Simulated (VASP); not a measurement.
## Os: relaxation of cell and atoms with LDA

Os:

```
CELL_PARAMETERS angstrom
0.00000 2.63000 2.63000
2.63000 0.00000 2.63000
2.63000 2.63000 0.00000
ATOMIC_POSITIONS crystal
Os 0.00000 0.00000 0.00000
Os 0.25000 0.25000 0.25000
```

This isn't the form of Os at room conditions, which is hcp.

```json
{
  "Program": "VASP 6.6.1",
  "Task": "relaxation of cell and atoms",
  "Functional": "LDA",
  "Potentials or basis": "VASP PAW LDA potentials, release 64 (Os)",
  "Cutoff": "600 eV",
  "k mesh": "15 × 15 × 15",
  "Occupations": "gaussian, width 0.05 eV",
  "Spin": "no spin polarisation",
  "Dipole correction": "no",
  "Further INCAR settings": "ALGO = Normal; EDIFF = 1e-06; IBRION = 2; EDIFFG = -0.01; NSW = 60; ISIF = 3"
}
```

```json
{
  "Relaxed volume": "20.35 Å³/atom",
  "Relaxed cell": "a = 3.861 Å, b = 3.861 Å, c = 3.861 Å, α = 60.00°, β = 60.00°, γ = 60.00°",
  "Space group after relaxing (to 0.1 Å)": "Fd-3m (No. 227)",
  "Pressure after relaxing": "0.0 GPa",
  "Band gap on the k mesh": "zero (bands 8 and 9 overlap by 1.13 eV)"
}
```

Final structure:
```
Os
1.0
     0.00000    2.73017    2.73017
     2.73017    0.00000    2.73017
     2.73017    2.73017    0.00000
Os
2
Direct
  0.00000 0.00000 0.00000
  0.25000 0.25000 0.25000
```

Levels at points of the mesh, in eV from the Fermi level:
```
           k point  band 6  band 7  band 8  band 9  band 10  band 11
(0.00, 0.00, 0.00)   -3.73   -0.60   -0.60   -0.60     2.74     2.74
```

Run time: 3.2 min on 1 thread of Intel(R) Xeon(R) Platinum 8259CL CPU @ 2.50GHz (Skylake/Cascade Lake) (shared host), peak memory 0.2 GiB.

Caveat: spin-orbit coupling is left out, which moves the levels of the heavy elements.
